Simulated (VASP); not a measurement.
Be4TeSe3, 8 atoms in the cell. The structure is cubic, space group P-43m (No. 215). The conventional cell has a = 5.265 Å, b = 5.265 Å, c = 5.265 Å, α = 90.00°, β = 90.00°, γ = 90.00°. Be (site symmetry 3m) has 3 Se at 2.17 Å and 1 Te at 2.72 Å and 3 Be at 3.00 Å within 3.0 Å. Within 3.8 Å of Te (site symmetry -43m) lie 4 Be at 2.72 Å and 12 Se at 3.72 Å. Within 2.9 Å of Se (site symmetry -42m) lie 4 Be at 2.17 Å. The cell was generated, and may not be a known phase.

* Program: VASP 6.6.1
* Task: relaxation of cell and atoms
* Functional: PBE
* Potentials or basis: VASP PAW PBE potentials, release 64 (Be, Te, Se)
* Cutoff: 600 eV
* k mesh: 2 × 2 × 2
* Occupations: gaussian, width 0.15 eV
* Spin: no spin polarisation
* Dipole correction: no
* Further INCAR settings: ALGO = Normal; EDIFF = 1e-07; IBRION = 2; EDIFFG = -0.08; NSW = 36; ISIF = 3

Potentials or basis: VASP PAW PBE potentials, release 64 (Be, Te, Se).

Launch:

```sh
$ cat potpaw_PBE.64/Be/POTCAR potpaw_PBE.64/Te/POTCAR potpaw_PBE.64/Se/POTCAR > POTCAR
$ mpirun -np 1 vasp_std > vasp.out
```

Hardware: 1 thread of Intel Xeon 8481C, on a shared host.

Problem. How long does it take, and how much memory?

Solution. Wall time 3.2 min on 1 thread of Intel Xeon 8481C (shared host), peak memory 0.27 GiB. Counts: scf iterations 91, k points 4, ion steps 8.
